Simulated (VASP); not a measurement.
# MgO in VASP: a series of runs

The runs below take MgO through single point, with LDA.

Program: VASP 6.6.1. These are calculated values, not measurements. Logs are shortened: lines on timing, memory, paths and dates and some standing lists are left out, and cuts for length are marked.

**1. The cell of the first run**

The cell holds a slab with vacuum, 2 atoms: a = 3.250 Å, b = 3.250 Å, c = 28.000 Å, α = 90.00°, β = 90.00°, γ = 120.00°.

**2. Single point, LDA**

Input file INCAR:

```
SYSTEM = MgO
ALGO = Normal
DIPOL = 0.5 0.5 0.500
EDIFF = 1E-6
ENCUT = 520
GGA_COMPAT = .FALSE.
IDIPOL = 3
ISIF = 2
ISMEAR = 0
LASPH = .TRUE.
LCHARG = .TRUE.
LDIPOL = .TRUE.
LELF = .TRUE.
LREAL = .FALSE.
LVACPOTAV = .TRUE.
LVHAR = .TRUE.
LWAVE = .FALSE.
NBANDS = 11
NELM = 120
NELMDL = -8
PREC = Accurate
SIGMA = 0.02
```

Input file KPOINTS:

```
k-points
0
G
  9 9 1
  0 0 0
```

Input file POSCAR:

```
MgO
1.0
    3.2500000000      0.0000000000      0.0000000000
   -1.6250000000      2.8145825623      0.0000000000
    0.0000000000      0.0000000000     28.0000000000
Mg O
1 1
Direct
    0.3333333333      0.6666666667      0.5025535714
    0.6666666667      0.3333333333      0.4974464286
```

Potentials or basis: VASP PAW LDA potentials, release 64 (Mg, O).

On the command line:

```console
$ cat potpaw_LDA.64/Mg/POTCAR potpaw_LDA.64/O/POTCAR > POTCAR
$ mpirun -np 1 vasp_std > vasp.out
```

OUTCAR:

```text
SYSTEM = MgO
   EDIFF = 1E-6
   ENCUT = 520
   ISIF = 2
   ISMEAR = 0
   LASPH = .TRUE.
   LREAL = .FALSE.
   NELM = 120
   NELMDL = -8
   PREC = Accurate

 ion  position               nearest neighbor table
   1  0.333  0.667  0.503-   2 1.88   2 1.88   2 1.88
   2  0.667  0.333  0.497-   1 1.88   1 1.88   1 1.88

  LATTYP: Found a hexagonal cell.
 ALAT       =     3.2500000000
 C/A-ratio  =     8.6153846154

  Lattice vectors:

 A1 = (   3.2500000000,   0.0000000000,   0.0000000000)
 A2 = (  -1.6250000000,   2.8145825623,   0.0000000000)
 A3 = (   0.0000000000,   0.0000000000,  28.0000000000)

Analysis of symmetry for initial positions (statically):
=====================================================================
 Subroutine PRICEL returns:
 Original cell was already a primitive cell.

 Routine SETGRP: Setting up the symmetry group for a
 hexagonal supercell.

 Subroutine GETGRP returns: Found  6 space group operations
 (whereof  6 operations were pure point group operations)
 out of a pool of 24 trial point group operations.

The static configuration has the point symmetry C_3v.

Analysis of symmetry for dynamics (positions and initial velocities):
=====================================================================
 Subroutine PRICEL returns:
 Original cell was already a primitive cell.

 Routine SETGRP: Setting up the symmetry group for a
 hexagonal supercell.

 Subroutine GETGRP returns: Found  6 space group operations
 (whereof  6 operations were pure point group operations)
 out of a pool of 24 trial point group operations.

The dynamic configuration has the point symmetry C_3v.

 Subroutine INISYM returns: Found  6 space group operations
 (whereof  6 operations are pure point group operations),
 and found     1 'primitive' translations

----------------------------------------------------------------------------------------

                                     Primitive cell

  volume of cell :     256.1270

  direct lattice vectors                    reciprocal lattice vectors
     3.250000000  0.000000000  0.000000000     0.307692308  0.177646237  0.000000000
    -1.625000000  2.814582562  0.000000000     0.000000000  0.355292473  0.000000000
     0.000000000  0.000000000 28.000000000     0.000000000  0.000000000  0.035714286

  length of vectors
     3.250000000  3.250000000 28.000000000     0.355292473  0.355292473  0.035714286

  position of ions in fractional coordinates (direct lattice)
     0.333333333  0.666666667  0.502553571
     0.666666667  0.333333333  0.497446429

  ion indices of the primitive-cell ions
   primitive index   ion index
                 1           1
                 2           2

----------------------------------------------------------------------------------------

 KPOINTS: k-points

Automatic generation of k-mesh.
 Grid dimensions read from file:
 generate k-points for:    9    9    1

 Generating k-lattice:

  Cartesian coordinates                     Fractional coordinates (reciprocal lattice)
     0.034188034  0.019738471  0.000000000     0.111111111 -0.000000000  0.000000000
     0.000000000  0.039476941  0.000000000     0.000000000  0.111111111  0.000000000
     0.000000000  0.000000000  0.035714286     0.000000000  0.000000000  1.000000000

  Length of vectors
     0.039476941  0.039476941  0.035714286

  Shift w.r.t. Gamma in fractional coordinates (k-lattice)
     0.000000000  0.000000000  0.000000000

 Subroutine IBZKPT returns following result:
 ===========================================

 Found     12 irreducible k-points:

 Following reciprocal coordinates:
            Coordinates               Weight
  0.000000  0.000000  0.000000      1.000000
  0.111111 -0.000000  0.000000      6.000000
  0.222222  0.000000  0.000000      6.000000
  0.333333  0.000000  0.000000      6.000000
  0.444444  0.000000  0.000000      6.000000
  0.111111  0.111111  0.000000      6.000000
  0.222222  0.111111  0.000000     12.000000
  0.333333  0.111111  0.000000     12.000000
  0.444444  0.111111  0.000000      6.000000
  0.222222  0.222222  0.000000      6.000000
  0.333333  0.222222  0.000000     12.000000
  0.333333  0.333333  0.000000      2.000000
   k-points           NKPTS =     12   k-points in BZ     NKDIM =     12   number of bands    NBANDS=     11
   number of dos      NEDOS =    301   number of ions     NIONS =      2
   total plane-waves  NPLWV = 120960
   dimension x,y,z NGX =    24 NGY =   24 NGZ =  210
   dimension x,y,z NGXF=    48 NGYF=   48 NGZF=  420
   ions per type =               1   1
   NGX,Y,Z   is equivalent  to a cutoff of  12.28, 12.28, 12.47 a.u.
   NGXF,Y,Z  is equivalent  to a cutoff of  24.55, 24.55, 24.94 a.u.
 SYSTEM =  MgO
   PREC   = accura    normal or accurate (medium, high low for compatibility)
   ISTART =      0    job   : 0-new  1-cont  2-samecut
   ICHARG =      2    charge: 1-file 2-atom 10-const
   ISPIN  =      1    spin polarized calculation?
   LNONCOLLINEAR =      F non collinear calculations
   LSORBIT =      F    spin-orbit coupling
   LASPH  =      T    aspherical Exc in radial PAW
   ENCUT  =  520.0 eV  38.22 Ry    6.18 a.u.   6.04  6.04 52.06*2*pi/ulx,y,z
   NELM   =    120;   NELMIN=  2; NELMDL= -8     # of ELM steps
   EDIFF  = 0.1E-05   stopping-criterion for ELM
   LREAL  =      F    real-space projection
   EDIFFG = 0.1E-04   stopping-criterion for IOM
   NSW    =      0    number of steps for IOM
   IBRION =     -1    ionic relax: 0-MD 1-quasi-New 2-CG
   NFREE  =      0    steps in history (QN), initial steepest desc. (CG)
   ISIF   =      2    stress and relaxation
   ISYM   =      2    0-nonsym 1-usesym 2-fastsym
   POTIM  = 0.5000    time-step for ionic-motion
   TEBEG  =    0.0;   TEEND  =   0.0 temperature during run
   PSTRESS=    0.0 pullay stress
   NELECT =       8.0000    total number of electrons
   NUPDOWN=      -1.0000    fix difference up-down
   EMIN   =  10.00;   EMAX   =-10.00  energy-range for DOS
   EFERMI =   0.00;   METHOD = LEGACY
   ISMEAR =     0;   SIGMA  =   0.02  broadening in eV -4-tet -1-fermi 0-gaus
   EFERMI_NEDOS =   21; number of points for ismear=-14 and -15
   IALGO  =     38    algorithm
   IMIX   =      4    mixing-type and parameters
     AMIX     =   0.40;   BMIX     =  1.00
     AMIX_MAG =   1.60;   BMIX_MAG =  1.00
  volume/ion in A,a.u.               =     128.06       864.22
  Fermi-wavevector in a.u.,A,eV,Ry     =   0.515568  0.974283  3.616576  0.265811
  Thomas-Fermi vector in A             =   1.531077
   LORBIT       =      0    0 simple, 1 ext, 2 COOP (PROOUT), +10 PAW based schemes
   GGA     = CA    functional components
   LHFCALC =     F    Hartree Fock is set to
   AEXX    =    0.0000 exact exchange contribution
   IVDW    =     0    specifies the selected vdW correction
   LEPSILON=     F    determine dielectric tensor
   LRPA    =     F    only Hartree local field effects (RPA)
 non-spin polarized calculation
 Gauss-broadening in eV      SIGMA  =   0.02
  energy-cutoff  :      520.00
  volume of cell :      256.13
 maximum number of plane-waves:      6984
   NGX = 13   NGY = 13   NGZ =105

 number of electron       8.0000004 magnetization

 dipolmoment           0.000000      0.000000     -0.071362 electrons x Angstroem

 Free energy of the ion-electron system (eV)
  ---------------------------------------------------
  ext. energy  EPLUGINS =         0.00000000
  ---------------------------------------------------
  free energy    TOTEN  =       -11.99417620 eV

  energy without entropy =      -11.99417620  energy(sigma->0) =      -11.99417620

 E-fermi :  -5.2421     XC(G=0):  -1.4359

 val. band max:       -5.3617187998   @ k =   0.3333   0.3333   0.0000
 cond. band min:      -2.1040109857   @ k =   0.0000   0.0000   0.0000
 fundamental gap:      3.2577078142
 Fermi energy:        -5.2420563945

 k-point     1 :       0.0000    0.0000    0.0000
  band No.  band energies     occupation
      1     -20.4351      2.00000
      2      -6.4127      2.00000
      3      -5.6483      2.00000
      4      -5.6483      2.00000
      5      -2.1040      0.00000
      6      -0.1300      0.00000
      7       0.2067      0.00000
      8       0.7722      0.00000
      9       1.2726      0.00000
     10       1.8094      0.00000
     11       1.9823      0.00000

 k-point     2 :       0.1111   -0.0000    0.0000
  band No.  band energies     occupation
      1     -20.3824      2.00000
      2      -6.3237      2.00000
      3      -5.9807      2.00000
      4      -5.6768      2.00000
      5      -1.7654      0.00000
      6       0.1187      0.00000
      7       0.4351      0.00000
      8       0.9764      0.00000
      9       1.5128      0.00000
     10       2.0242      0.00000
     11       2.2319      0.00000

 k-point     3 :       0.2222    0.0000    0.0000
  band No.  band energies     occupation
      1     -20.2458      2.00000
      2      -6.6962      2.00000
      3      -6.0480      2.00000
      4      -5.7475      2.00000
      5      -0.9666      0.00000
      6       0.8321      0.00000
      7       1.0906      0.00000
      8       1.5920      0.00000
      9       2.2235      0.00000
     10       2.6657      0.00000
     11       2.9608      0.00000
[... 99 lines left out ...]
 k-point    11 :       0.3333    0.2222    0.0000
  band No.  band energies     occupation
      1     -19.9311      2.00000
      2      -7.4028      2.00000
      3      -6.4999      2.00000
      4      -5.4196      2.00000
      5       1.9012      0.00000
      6       3.3221      0.00000
      7       3.8870      0.00000
      8       4.4120      0.00000
      9       4.8151      0.00000
     10       5.3164      0.00000
     11       5.6162      0.00000

 k-point    12 :       0.3333    0.3333    0.0000
  band No.  band energies     occupation
      1     -19.9029      2.00000
      2      -7.0960      2.00000
      3      -6.9619      2.00000
      4      -5.3617      2.00000
      5       2.8114      0.00000
      6       3.2123      0.00000
      7       4.4499      0.00000
      8       4.8519      0.00000
      9       4.8557      0.00000
     10       6.2586      0.00000
     11       6.3643      0.00000

------------------------ aborting loop because EDIFF is reached ----------------------------------------

  FORCE on cell =-STRESS in cart. coord.  units (eV):
  Direction    XX          YY          ZZ          XY          YZ          ZX
  --------------------------------------------------------------------------------------
  -------------------------------------------------------------------------------------
  Total       -0.2211074     -0.2211074     -0.1248366      0.0000000      0.0000000     -0.0000000
  in kB       -1.3831153     -1.3831153     -0.7809028      0.0000000      0.0000000     -0.0000000
  external PRESSURE =      -1.1823778 kB  Pullay stress =       0.0000000 kB

 VOLUME and BASIS-vectors are now :
 -----------------------------------------------------------------------------
  energy-cutoff  :      520.00
  volume of cell :      256.13
      direct lattice vectors                 reciprocal lattice vectors
     3.250000000  0.000000000  0.000000000     0.307692308  0.177646237  0.000000000
    -1.625000000  2.814582562  0.000000000     0.000000000  0.355292473  0.000000000
     0.000000000  0.000000000 28.000000000     0.000000000  0.000000000  0.035714286

 POSITION                                       TOTAL-FORCE (eV/Angst)
 -----------------------------------------------------------------------------------
     -0.00000      1.87639     14.07150        -0.000000      0.000000     -0.742174
      1.62500      0.93819     13.92850         0.000000      0.000000      0.742174
 -----------------------------------------------------------------------------------
    total drift:                               -0.000000      0.000000     -0.000250

  FREE ENERGIE OF THE ION-ELECTRON SYSTEM (eV)
  ---------------------------------------------------
  free  energy   TOTEN  =       -11.9941761975 eV

  energy  without entropy=      -11.9941761975  energy(sigma->0) =      -11.99417620

 vacuum level on the upper side and lower side of the slab        -0.093         1.319
```

Run time: 41 s. Hardware: 1 thread of Intel Xeon Platinum 8559C (Emerald Rapids), shared host; peak memory 0.26 GiB.

What came out:

```
Free energy            : -11.9942 eV
Largest force          : 0.742 eV/Å
Band gap on the k mesh : 3.26 eV, indirect (least direct gap 3.54 eV)
```

Forces on the atoms (eV/Å):
```
Mg   0.000  0.000 -0.742
O    0.000  0.000  0.742
```

**3. Single point, LDA**

Input file INCAR:

```
ALGO = Normal ; DIPOL = 0.5 0.5 0.500
EDIFF = 1E-6 ; ENCUT = 520
GGA = CA ; GGA_COMPAT = F
IDIPOL = 3 ; ISIF = 2
ISMEAR = 0 ; LASPH = T
LCHARG = F ; LDIPOL = T
LREAL = F ; LWAVE = F
NBANDS = 11 ; NELM = 120
NELMDL = -8 ; PREC = Accurate
SIGMA = 0.02
```

Input file KPOINTS:

```
k-points
0
Gamma
  9 9 1
```

Input file POSCAR:

```
MgO
1.0
    3.2500000000      0.0000000000      0.0000000000
   -1.6250000000      2.8145825623      0.0000000000
    0.0000000000      0.0000000000     28.0000000000
Mg O
1 1
Direct
    0.3333333333      0.6666666667      0.5076607143
    0.6666666667      0.3333333333      0.4923392857
```

Potentials or basis: VASP PAW LDA potentials, release 64 (Mg, O).

On the command line:

```console
$ cat potpaw_LDA.64/Mg/POTCAR potpaw_LDA.64/O/POTCAR > POTCAR
$ mpirun -np 1 vasp_std > vasp.out
```

Wall time 31 s (1 thread of Intel Xeon Platinum 8559C (Emerald Rapids), shared host); peak memory 0.26 GiB.

The run converged. Its results:

| Item | Value |
| --- | --- |
| Free energy | -11.5693 eV |
| Largest force | 2.229 eV/Å |
| Band gap on the k mesh | 2.23 eV, indirect (least direct gap 2.28 eV) |

Forces in eV/Å, atoms in the order of the input:
```
Mg   0.000  0.000 -2.229
O    0.000  0.000  2.229
```

Levels at points of the mesh, in eV from the valence-band top:
| k point | band 2 | band 3 | band 4 | band 5 | band 6 | band 7 |
| --- | --- | --- | --- | --- | --- | --- |
| (0.00, 0.00, 0.00) | -1.27 | -0.06 | -0.06 | 2.23 | 4.30 | 4.82 |

**4. Single point, LDA**

Input file INCAR:

```
SYSTEM = MgO
  PREC = Accurate
  ENCUT = 520
  EDIFF = 1E-6
  ISMEAR = 0
  SIGMA = 0.02
  LREAL = .False.
  LASPH = .True.
  NELM = 120
  ALGO = Normal
  ISIF = 2
  LWAVE = .False.
  LCHARG = .True.
  LDIPOL = .True.
  IDIPOL = 3
  DIPOL = 0.5 0.5 0.500
  GGA = CA
  LELF = .True.
  LVHAR = .True.
  LVACPOTAV = .True.
  NBANDS = 11
  GGA_COMPAT = .False.
  NELMDL = -8
```

Input file KPOINTS:

```
regular mesh
0
Gamma
  9 9 1
  0 0 0
```

Input file POSCAR:

```
MgO
1.0
    3.2500000000      0.0000000000      0.0000000000
   -1.6250000000      2.8145825623      0.0000000000
    0.0000000000      0.0000000000     28.0000000000
Mg O
1 1
Direct
    0.3333333333      0.6666666667      0.5127500000
    0.6666666667      0.3333333333      0.4872500000
```

Potentials or basis: VASP PAW LDA potentials, release 64 (Mg, O).

On the command line:

```console
$ cat potpaw_LDA.64/Mg/POTCAR potpaw_LDA.64/O/POTCAR > POTCAR
$ mpirun -np 1 vasp_std > vasp.out
```

OUTCAR:

```text
SYSTEM = MgO
   PREC = Accurate
   ENCUT = 520
   EDIFF = 1E-6
   ISMEAR = 0
   LREAL = .False.
   LASPH = .True.
   NELM = 120
   ISIF = 2
   GGA = CA
   NELMDL = -8

 ion  position               nearest neighbor table
   1  0.333  0.667  0.513-   2 2.01   2 2.01   2 2.01
   2  0.667  0.333  0.487-   1 2.01   1 2.01   1 2.01

  LATTYP: Found a hexagonal cell.
 ALAT       =     3.2500000000
 C/A-ratio  =     8.6153846154

  Lattice vectors:
[... 344 lines left out ...]

  FORCE on cell =-STRESS in cart. coord.  units (eV):
  Direction    XX          YY          ZZ          XY          YZ          ZX
  --------------------------------------------------------------------------------------
  -------------------------------------------------------------------------------------
  Total       -1.6673458     -1.6673458     -2.6172707      0.0000000      0.0000000      0.0000000
  in kB      -10.4299176    -10.4299176    -16.3720792      0.0000000      0.0000000      0.0000000
  external PRESSURE =     -12.4106381 kB  Pullay stress =       0.0000000 kB

 VOLUME and BASIS-vectors are now :
 -----------------------------------------------------------------------------
  energy-cutoff  :      520.00
  volume of cell :      256.13
      direct lattice vectors                 reciprocal lattice vectors
     3.250000000  0.000000000  0.000000000     0.307692308  0.177646237  0.000000000
    -1.625000000  2.814582562  0.000000000     0.000000000  0.355292473  0.000000000
     0.000000000  0.000000000 28.000000000     0.000000000  0.000000000  0.035714286

 POSITION                                       TOTAL-FORCE (eV/Angst)
 -----------------------------------------------------------------------------------
     -0.00000      1.87639     14.35700        -0.000000      0.000000     -3.674806
      1.62500      0.93819     13.64300         0.000000     -0.000000      3.674806
 -----------------------------------------------------------------------------------
    total drift:                               -0.000000      0.000000     -0.000065

  FREE ENERGIE OF THE ION-ELECTRON SYSTEM (eV)
  ---------------------------------------------------
  free  energy   TOTEN  =       -10.7257232742 eV

  energy  without entropy=      -10.7257232742  energy(sigma->0) =      -10.72572327

 vacuum level on the upper side and lower side of the slab        -2.010         3.354
```

Wall time 35 s (1 thread of Intel Xeon Platinum 8559C (Emerald Rapids), shared host); peak memory 0.27 GiB.

What came out:

* Free energy: -10.7257 eV
* Largest force: 3.675 eV/Å
* Band gap on the k mesh: 1.06 eV, direct

Forces in eV/Å, atoms in the order of the input:
```
Mg   0.000  0.000 -3.675
O    0.000  0.000  3.675
```
